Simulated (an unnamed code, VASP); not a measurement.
# Two plane-wave programs on TiCo3H

```xyz
5
Lattice="3.6139 0.0000 0.0000 0.0000 3.6139 0.0000 0.0000 0.0000 3.6139" Properties=species:S:1:pos:R:3 pbc="T T T"
Ti    0.0000    0.0000    0.0000
Co    0.0000    1.8069    1.8069
Co    1.8069    3.6139    1.8069
Co    1.8069    1.8069    3.6139
H     1.8069    1.8069    1.8069
```

Alike in both runs: functional r2SCAN; k mesh 8 × 8 × 8; occupations gaussian, width 0.1 eV; collinear spin.

The unnamed code relaxed the structure, and its values are those at the end. VASP's run is a single point on that final structure, the one shown.

```csv
,VASP,unnamed code
version,VASP 6.6.1,unnamed code
potentials or method,"VASP PAW PBE potentials, release 64 (Ti_sv, Co, H)","scalar-relativistic, plane waves, PAW"
plane-wave cutoff (eV),520,500
valence electrons in the cell,40,64
```

```csv
,VASP,unnamed code,unnamed code less VASP
gap on the k mesh at the Fermi level (eV),none,none,-
pressure (GPa),-4.9,0.0,+4.87
net moment per atom (μB),0.00,0.38,+0.377
size of the moment on the site where the two differ most (μB),0.00,0.93,+0.926
```

The net moments are unlike, so the other rows may belong to different states. VASP's potentials were made for PBE, not for r2SCAN. Site moments also hang on the region over which each program counts them. A gap of «none» marks a metal or a gap that the smearing closes. VASP's potentials hold 40 valence electrons a cell and the unnamed code's 64, so a difference there can come from the potentials and not from the codes.

How long it took:

|  | unnamed code | VASP |
| --- | --- | --- |
| wall time | 54 s | not given |
| run on | 2 threads | 1 core |
| processor | Arm Neoverse V2 | AMD EPYC 9R45 (Zen 5) |
| launch command | `dft run input.yaml --threads 2 --pin off --max-ram 5120MiB --backend cpu --events-out ev --progress --plain --runs-dir out` | `mpirun -np 1 vasp_std > vasp.out` |

Each run was timed once on a shared host, so it is rough. The unnamed code's time covers its whole relaxation, of 4 steps. The unnamed code was a development build.
